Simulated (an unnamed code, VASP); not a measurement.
# One calculation of Li3GeN, two programs

```
Li Ge N
1.0
    -1.84137    3.18934    0.00000
     0.00000   -2.12623    5.40316
     5.52411    3.18934    0.00000
Li Ge N
6 2 2
Direct
  0.51836 0.03672 0.17279
  0.01836 0.03672 0.67279
  0.95667 0.91334 0.31889
  0.45667 0.91334 0.81889
  0.30140 0.60280 0.43380
  0.80140 0.60280 0.93380
  0.15693 0.31386 0.05231
  0.65693 0.31386 0.55231
  0.47964 0.95928 0.49321
  0.97964 0.95928 0.99321
```

Alike in both runs: task single point; functional PBE; k mesh 6 × 6 × 4; occupations gaussian, width 0.2 eV; no spin polarisation.

|  | VASP | unnamed code |
| --- | --- | --- |
| version | VASP 6.6.1 | unnamed code |
| potentials or method | VASP PAW PBE potentials, release 64 (Li_sv, Ge_d, N) | scalar-relativistic, plane waves, PAW |
| plane-wave cutoff (eV) | 520 | 420 |
| valence electrons in the cell | 56 | 56 |

|  | VASP | unnamed code | unnamed code less VASP |
| --- | --- | --- | --- |
| gap on the k mesh at the Fermi level (eV) | none | none | - |
| rms of the force components (eV/Å) | 0.009 | 0.007 | -0.0025 |

Atom by atom the forces differ by 0.008 eV/Å (rms over components). A gap of «none» marks a metal or a gap that the smearing closes. With one functional, cell and mesh, what is left measures potentials, basis and numerics.

Noted on VASP's run: the cutoff is under 1.25 times that of the potentials, so the pressure is a little rough.

Cost of the runs:

|  | VASP | unnamed code |
| --- | --- | --- |
| wall time | not given | 13 s |
| run on | 1 core | 1 thread |
| processor | Intel Xeon 6975P-C (Granite Rapids) | Intel Xeon 6975P-C (Granite Rapids) |
| launch command | `mpirun -np 1 vasp_std > vasp.out` | `dft run input.yaml --threads 1 --pin off --max-ram 2560MiB --backend cpu --events-out ev --progress --plain --runs-dir out` |

Each time is that of a single run on a host shared with other jobs, which can slow it. A run may also have computed things that aren't shown. The unnamed code was a development build.
